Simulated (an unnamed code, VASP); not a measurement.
# One calculation of SiO2, two programs

File INCAR:

```
SYSTEM = SiO2
PREC     = Accurate       ! precision mode
ENCUT    = 520            ! plane-wave cutoff, eV
EDIFF    = 1E-6           ! SCF threshold, eV
ISMEAR   = 0              ! smearing method
SIGMA    = 0.02           ! smearing width, eV
LREAL    = .FALSE.        ! projectors in reciprocal space
LASPH    = .TRUE.         ! aspherical terms in the spheres
NELM     = 100            ! most SCF steps
ALGO     = Normal         ! electronic algorithm
ISIF     = 2              ! what is computed and relaxed
LWAVE    = .FALSE.        ! write WAVECAR
LCHARG   = .FALSE.        ! write CHGCAR
GGA      = PE             ! functional
NBANDS   = 34             ! bands
```

The input KPOINTS:

```
regular mesh
0
G
  4 4 4
  0 0 0
```

File POSCAR:

```
SiO2
1.0
    4.9414362900      0.0017556296      0.0217624014
   -2.4691977252      4.3969673079     -0.0430083332
    0.0238301798     -0.0406220501      5.6226545931
Si O
3 6
Direct
    0.0157190752      0.4910415530      0.3370872053
    0.5306081036      0.5017423402      0.6810252178
    0.5109991829     -0.0141368192     -0.0003955015
    0.6035022957      0.7895071525      0.8279628815
    0.8008572412      0.5668759062      0.5059419357
    0.7834335528      0.2076855126      0.1690302533
    0.3938299317      0.1880652067      0.8367418213
    0.2088984672      0.4324096912      0.4846871167
    0.2211813280      0.8080763914      0.1666308723
```

Input for the unnamed code:

```yaml
crystal:
  lattice:
    - [4.94143629, 0.0017556296, 0.0217624014]
    - [-2.4691977252, 4.3969673079, -0.0430083332]
    - [0.0238301798, -0.0406220501, 5.6226545931]
  atoms:
    - { symbol: Si, position: [0.0157190752, 0.491041553, 0.3370872053] }
    - { symbol: Si, position: [0.5306081036, 0.5017423402, 0.6810252178] }
    - { symbol: Si, position: [0.5109991829, -0.0141368192, -0.0003955015] }
    - { symbol: O, position: [0.6035022957, 0.7895071525, 0.8279628815] }
    - { symbol: O, position: [0.8008572412, 0.5668759062, 0.5059419357] }
    - { symbol: O, position: [0.7834335528, 0.2076855126, 0.1690302533] }
    - { symbol: O, position: [0.3938299317, 0.1880652067, 0.8367418213] }
    - { symbol: O, position: [0.2088984672, 0.4324096912, 0.4846871167] }
    - { symbol: O, position: [0.221181328, 0.8080763914, 0.1666308723] }
basis:
  ecutwfc: 420
kpoints:
  mp_grid: { grid: [4, 4, 4] }
hamiltonian:
  xc: pbe
scf:
  occupations: { method: gaussian, width: 0.02 }
output:
  forces: true
  stress: true
  eigenvalues: true
```

Change from the starting cell: kmesh displaced: [4, 4, 4] Gamma-centred.

Alike in both runs: task single point; functional PBE; k mesh 4 × 4 × 4; occupations gaussian, width 0.02 eV; no spin polarisation.

```csv
,VASP,unnamed code
version,VASP 6.6.1,unnamed code
potentials or method,"VASP PAW PBE potentials, release 64 (Si, O), cutoff 520 eV","scalar-relativistic, plane waves, PAW"
valence electrons in the cell,48,48
```

```csv
,VASP,unnamed code,unnamed code less VASP
gap on the k mesh at the Fermi level (eV),5.33,5.33,+0.001
least direct gap on the mesh (eV),5.49,5.49,-0.002
pressure (GPa),11.2,11.2,+0.04
"traceless stress, the component that is largest in VASP (GPa)",7.64,7.76,+0.117
rms of the force components (eV/Å),3.744,3.768,+0.0242
```

Atom by atom the forces differ by 0.044 eV/Å (rms over components).

Time and hardware:

|  | unnamed code | VASP |
| --- | --- | --- |
| wall time | 6.1 s | not given |
| run on | 2 threads | 1 core |
| processor | Intel Xeon Platinum 8259CL (Skylake/Cascade Lake) | Intel Xeon 6975P-C (Granite Rapids) |
| launch command | `dft run input.yaml --threads 2 --pin off --max-ram 5120MiB --backend cpu --events-out ev --progress --plain --runs-dir out` | `mpirun -np 1 vasp_std > vasp.out` |

Each run was timed once on a shared host, so it is rough. A run may also have computed things that aren't shown. The unnamed code was a development build.
